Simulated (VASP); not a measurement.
# Rh2O (P6_3/mmc) in VASP: single point with PBE

Aim: the single point of Rh2O with PBE.

Everything below comes from runs of VASP 6.6.1. Logs are shortened: lines on timing, memory, paths and dates and some standing lists are left out, and cuts for length are marked.

### 1 The cell of the first run

The structure is hexagonal, space group P6_3/mmc (No. 194). The conventional cell has a = 2.646 Å, b = 2.646 Å, c = 10.291 Å, α = 90.00°, β = 90.00°, γ = 120.00°. Rh (site symmetry 3m) has 3 O at 1.98 Å and 7 Rh at 2.52 to 2.65 Å within 2.7 Å. Within 2.7 Å of O (site symmetry -6m2) lie 6 Rh at 1.98 Å and 6 O at 2.65 Å.

### 2 Single point, PBE, collinear spin, ferromagnetic start

INCAR reads:

```
SYSTEM = Rh2O
PREC = Accurate
ENCUT = 700
EDIFF = 1E-6
ISMEAR = 0
SIGMA = 0.1
LREAL = .False.
LASPH = .True.
NELM = 200
ALGO = Normal
ISIF = 2
LWAVE = .False.
LCHARG = .False.
ISPIN = 2
MAGMOM = 1 1 1 1 0 0
LORBIT = 11
LMAXMIX = 4
GGA = PE
NBANDS = 53
GGA_COMPAT = .False.
```

KPOINTS reads:

```
regular mesh
0
Gamma
  6 6 2
  0 0 0
```

POSCAR reads:

```
Rh2O
1.0
    2.6459066317      0.0000000000      0.0000000000
   -1.3229533158      2.2914223591      0.0000000000
    0.0000000000      0.0000000000     10.2914917917
Rh O
4 2
Direct
    0.3333333333      0.6666666667      0.6275000000
    0.6666666667      0.3333333333      0.1275000000
    0.3333333333      0.6666666667      0.8725000000
    0.6666666667      0.3333333333      0.3725000000
    0.3333333333      0.6666666667      0.2500000000
    0.6666666667      0.3333333333      0.7500000000
```

Potentials or basis: VASP PAW PBE potentials, release 64 (Rh_sv_GW, O).

Started as:

```console
$ cat potpaw_PBE.64/Rh_sv_GW/POTCAR potpaw_PBE.64/O/POTCAR > POTCAR
$ mpirun -np 1 vasp_std > vasp.out
```

OUTCAR:

```text
SYSTEM = Rh2O
   PREC = Accurate
   ENCUT = 700
   EDIFF = 1E-6
   ISMEAR = 0
   LREAL = .False.
   LASPH = .True.
   NELM = 200
   ISIF = 2
   ISPIN = 2
   LORBIT = 11
   GGA = PE

 ion  position               nearest neighbor table
   1  0.333  0.667  0.627-   6 1.98   6 1.98   6 1.98   3 2.52
   2  0.667  0.333  0.127-   5 1.98   5 1.98   5 1.98   4 2.52
   3  0.333  0.667  0.873-   6 1.98   6 1.98   6 1.98   1 2.52
   4  0.667  0.333  0.373-   5 1.98   5 1.98   5 1.98   2 2.52
   5  0.333  0.667  0.250-   2 1.98   4 1.98   2 1.98   4 1.98   2 1.98   4 1.98
   6  0.667  0.333  0.750-   1 1.98   3 1.98   1 1.98   3 1.98   1 1.98   3 1.98

  LATTYP: Found a hexagonal cell.
 ALAT       =     2.6459066317
 C/A-ratio  =     3.8895899305

  Lattice vectors:

 A1 = (   2.6459066317,   0.0000000000,   0.0000000000)
 A2 = (  -1.3229533158,   2.2914223591,   0.0000000000)
 A3 = (   0.0000000000,   0.0000000000,  10.2914917917)

Analysis of symmetry for initial positions (statically):
=====================================================================
 Subroutine PRICEL returns:
 Original cell was already a primitive cell.

 Routine SETGRP: Setting up the symmetry group for a
 hexagonal supercell.

 Subroutine GETGRP returns: Found 24 space group operations
 (whereof 12 operations were pure point group operations)
 out of a pool of 24 trial point group operations.

The static configuration has the point symmetry D_3d.
 The point group associated with its full space group is D_6h.

Analysis of symmetry for dynamics (positions and initial velocities):
=====================================================================
 Subroutine PRICEL returns:
 Original cell was already a primitive cell.

 Routine SETGRP: Setting up the symmetry group for a
 hexagonal supercell.

 Subroutine GETGRP returns: Found 24 space group operations
 (whereof 12 operations were pure point group operations)
 out of a pool of 24 trial point group operations.

The dynamic configuration has the point symmetry D_3d.
 The point group associated with its full space group is D_6h.

Analysis of structural, dynamic, and magnetic symmetry:
=====================================================================
 Subroutine PRICEL returns:
 Original cell was already a primitive cell.

 Routine SETGRP: Setting up the symmetry group for a
 hexagonal supercell.

 Subroutine GETGRP returns: Found 24 space group operations
 (whereof 12 operations were pure point group operations)
 out of a pool of 24 trial point group operations.

The overall configuration has the point symmetry D_3d.
 The point group associated with its full space group is D_6h.

 Subroutine INISYM returns: Found 24 space group operations
 (whereof 12 operations are pure point group operations),
 and found     1 'primitive' translations

----------------------------------------------------------------------------------------

                                     Primitive cell

  volume of cell :      62.3962

  direct lattice vectors                    reciprocal lattice vectors
     2.645906632  0.000000000  0.000000000     0.377942286  0.218205080  0.000000000
    -1.322953316  2.291422359  0.000000000     0.000000000  0.436410161  0.000000000
     0.000000000  0.000000000 10.291491792     0.000000000  0.000000000  0.097167643

  length of vectors
     2.645906632  2.645906632 10.291491792     0.436410161  0.436410161  0.097167643

  position of ions in fractional coordinates (direct lattice)
     0.333333333  0.666666667  0.627500000
     0.666666667  0.333333333  0.127500000
     0.333333333  0.666666667  0.872500000
     0.666666667  0.333333333  0.372500000
[... 35 lines left out ...]

 Found     14 irreducible k-points:

 Following reciprocal coordinates:
            Coordinates               Weight
  0.000000  0.000000  0.000000      1.000000
  0.166667  0.000000  0.000000      6.000000
  0.333333  0.000000  0.000000      6.000000
  0.500000 -0.000000  0.000000      3.000000
  0.166667  0.166667  0.000000      6.000000
  0.333333  0.166667  0.000000     12.000000
  0.333333  0.333333  0.000000      2.000000
  0.000000  0.000000  0.500000      1.000000
  0.166667  0.000000  0.500000      6.000000
  0.333333  0.000000  0.500000      6.000000
  0.500000 -0.000000  0.500000      3.000000
  0.166667  0.166667  0.500000      6.000000
  0.333333  0.166667  0.500000     12.000000
  0.333333  0.333333  0.500000      2.000000
   k-points           NKPTS =     14   k-points in BZ     NKDIM =     14   number of bands    NBANDS=     53
   number of dos      NEDOS =    301   number of ions     NIONS =      6
   total plane-waves  NPLWV =  51840
   dimension x,y,z NGX =    24 NGY =   24 NGZ =   90
   dimension x,y,z NGXF=    48 NGYF=   48 NGZF=  180
   ions per type =               4   2
   NGX,Y,Z   is equivalent  to a cutoff of  15.08, 15.08, 14.54 a.u.
   NGXF,Y,Z  is equivalent  to a cutoff of  30.16, 30.16, 29.08 a.u.
 SYSTEM =  Rh2O
   PREC   = accura    normal or accurate (medium, high low for compatibility)
   ISTART =      0    job   : 0-new  1-cont  2-samecut
   ICHARG =      2    charge: 1-file 2-atom 10-const
   ISPIN  =      2    spin polarized calculation?
   LNONCOLLINEAR =      F non collinear calculations
   LSORBIT =      F    spin-orbit coupling
   LASPH  =      T    aspherical Exc in radial PAW
   ENCUT  =  700.0 eV  51.45 Ry    7.17 a.u.   5.71  5.71 22.20*2*pi/ulx,y,z
   NELM   =    200;   NELMIN=  2; NELMDL= -5     # of ELM steps
   EDIFF  = 0.1E-05   stopping-criterion for ELM
   LREAL  =      F    real-space projection
[... 7 lines left out ...]
   TEBEG  =    0.0;   TEEND  =   0.0 temperature during run
   PSTRESS=    0.0 pullay stress
   NELECT =      80.0000    total number of electrons
   NUPDOWN=      -1.0000    fix difference up-down
   EMIN   =  10.00;   EMAX   =-10.00  energy-range for DOS
   EFERMI =   0.00;   METHOD = LEGACY
   ISMEAR =     0;   SIGMA  =   0.10  broadening in eV -4-tet -1-fermi 0-gaus
   EFERMI_NEDOS =   21; number of points for ismear=-14 and -15
   IALGO  =     38    algorithm
   IMIX   =      4    mixing-type and parameters
     AMIX     =   0.40;   BMIX     =  1.00
     AMIX_MAG =   1.60;   BMIX_MAG =  1.00
  volume/ion in A,a.u.               =      10.40        70.18
  Fermi-wavevector in a.u.,A,eV,Ry     =   1.778493  3.360864 43.035736  3.163037
  Thomas-Fermi vector in A             =   2.843675
   LORBIT       =     11    0 simple, 1 ext, 2 COOP (PROOUT), +10 PAW based schemes
   GGA     = PE    functional components
   LHFCALC =     F    Hartree Fock is set to
   AEXX    =    0.0000 exact exchange contribution
   IVDW    =     0    specifies the selected vdW correction
   LEPSILON=     F    determine dielectric tensor
   LRPA    =     F    only Hartree local field effects (RPA)
 spin polarized calculation
 Gauss-broadening in eV      SIGMA  =   0.10
  energy-cutoff  :      700.00
  volume of cell :       62.40
 maximum number of plane-waves:      2644
 NGX is ok and might be reduce to    24

 number of electron      80.0000007 magnetization       0.0028392

 Free energy of the ion-electron system (eV)
  ---------------------------------------------------
  ext. energy  EPLUGINS =         0.00000000
  ---------------------------------------------------
  free energy    TOTEN  =       -29.60268033 eV

  energy without entropy =      -29.55448952  energy(sigma->0) =      -29.57858493

 E-fermi :  12.2278     XC(G=0): -14.2711

 val. band max:       12.2116612256   @ k =   0.1667   0.1667   0.0000
 cond. band min:      12.2618701604   @ k =   0.3333   0.0000   0.5000
 fundamental gap:      0.0502089348
 Fermi energy:        12.2277816685

 spin component 1

 k-point     1 :       0.0000    0.0000    0.0000
  band No.  band energies     occupation
      1     -67.1522      1.00000
      2     -67.1417      1.00000
      3     -67.1018      1.00000
      4     -67.0912      1.00000
      5     -35.4736      1.00000
      6     -35.3667      1.00000
[... 759 lines left out ...]
     51      23.6979      0.00000
     52      23.6979      0.00000
 Fermi energy:        12.2277816685

 spin component 2

 k-point     1 :       0.0000    0.0000    0.0000
  band No.  band energies     occupation
      1     -67.1517      1.00000
      2     -67.1412      1.00000
      3     -67.1014      1.00000
      4     -67.0908      1.00000
      5     -35.4730      1.00000
      6     -35.3661      1.00000
[... 759 lines left out ...]
     51      23.6982      0.00000
     52      23.6982      0.00000
 [bands above 52 left out]

------------------------ aborting loop because EDIFF is reached ----------------------------------------

  FORCE on cell =-STRESS in cart. coord.  units (eV):
  Direction    XX          YY          ZZ          XY          YZ          ZX
  --------------------------------------------------------------------------------------
  -------------------------------------------------------------------------------------
  Total       32.1854627     32.1854627     28.8482601      0.0000000     -0.0000000      0.0000000
  in kB      826.4419363    826.4419363    740.7509457      0.0000000     -0.0000000      0.0000000
  external PRESSURE =     797.8782727 kB  Pullay stress =       0.0000000 kB

 VOLUME and BASIS-vectors are now :
 -----------------------------------------------------------------------------
  energy-cutoff  :      700.00
  volume of cell :       62.40
      direct lattice vectors                 reciprocal lattice vectors
     2.645906632  0.000000000  0.000000000     0.377942286  0.218205080  0.000000000
    -1.322953316  2.291422359  0.000000000     0.000000000  0.436410161  0.000000000
     0.000000000  0.000000000 10.291491792     0.000000000  0.000000000  0.097167643

 POSITION                                       TOTAL-FORCE (eV/Angst)
 -----------------------------------------------------------------------------------
     -0.00000      1.52761      6.45791         0.000000     -0.000000     -7.054706
      1.32295      0.76381      1.31217        -0.000000      0.000000     -7.054706
     -0.00000      1.52761      8.97933         0.000000     -0.000000      7.054706
      1.32295      0.76381      3.83358         0.000000      0.000000      7.054706
     -0.00000      1.52761      2.57287         0.000000     -0.000000      0.000000
      1.32295      0.76381      7.71862        -0.000000      0.000000      0.000000
 -----------------------------------------------------------------------------------
    total drift:                               -0.000000      0.000000     -0.000000

  FREE ENERGIE OF THE ION-ELECTRON SYSTEM (eV)
  ---------------------------------------------------
  free  energy   TOTEN  =       -29.6026803345 eV

  energy  without entropy=      -29.5544895198  energy(sigma->0) =      -29.57858493

 total charge

# of ion       s       p       d       f       tot
--------------------------------------------------
    1        2.166   6.272   6.666   0.057  15.161
    2        2.166   6.272   6.666   0.057  15.161
    3        2.166   6.272   6.666   0.057  15.161
    4        2.166   6.272   6.666   0.057  15.161
    5        1.596   3.492   0.000   0.000   5.088
    6        1.596   3.492   0.000   0.000   5.088
--------------------------------------------------
tot         11.856  32.070  26.663   0.230  70.819

 magnetization (x)

# of ion       s       p       d       f       tot
--------------------------------------------------
    1        0.000  -0.000   0.000   0.000   0.000
    2        0.000  -0.000   0.000   0.000   0.000
    3        0.000  -0.000   0.000   0.000   0.000
    4        0.000  -0.000   0.000   0.000   0.000
    5        0.000   0.000   0.000   0.000   0.000
    6        0.000   0.000   0.000   0.000   0.000
--------------------------------------------------
tot          0.000   0.000   0.002   0.000   0.002
```

Wall time 3.9 min (1 thread of Intel Xeon Platinum 8259CL at 2.50GHz (Skylake/Cascade Lake), shared host); peak memory 0.32 GiB.

Results:

* Free energy: -29.6027 eV
* Pressure: 79.8 GPa
* Largest force: 7.055 eV/Å
* Band gap on the k mesh: zero (filled and empty bands overlap)
* Net moment: 0.00 μB per cell
* Valence electrons inside the program's atomic spheres: Rh 15.16; O 5.09

Forces in eV/Å, atoms in the order of the input:
```
Rh   0.000  0.000 -7.055
Rh   0.000  0.000 -7.055
Rh   0.000  0.000  7.055
Rh   0.000  0.000  7.055
O    0.000  0.000  0.000
O    0.000  0.000  0.000
```

Caveat: the k points lie up to 0.46 Å⁻¹ apart, too coarse for converged energies and pressures of a metal; forces of over 1 eV/Å act on the atoms, so gaps and moduli don't describe the material at rest.

The gap in the log of VASP goes by the Fermi energy; the results here count the filled bands.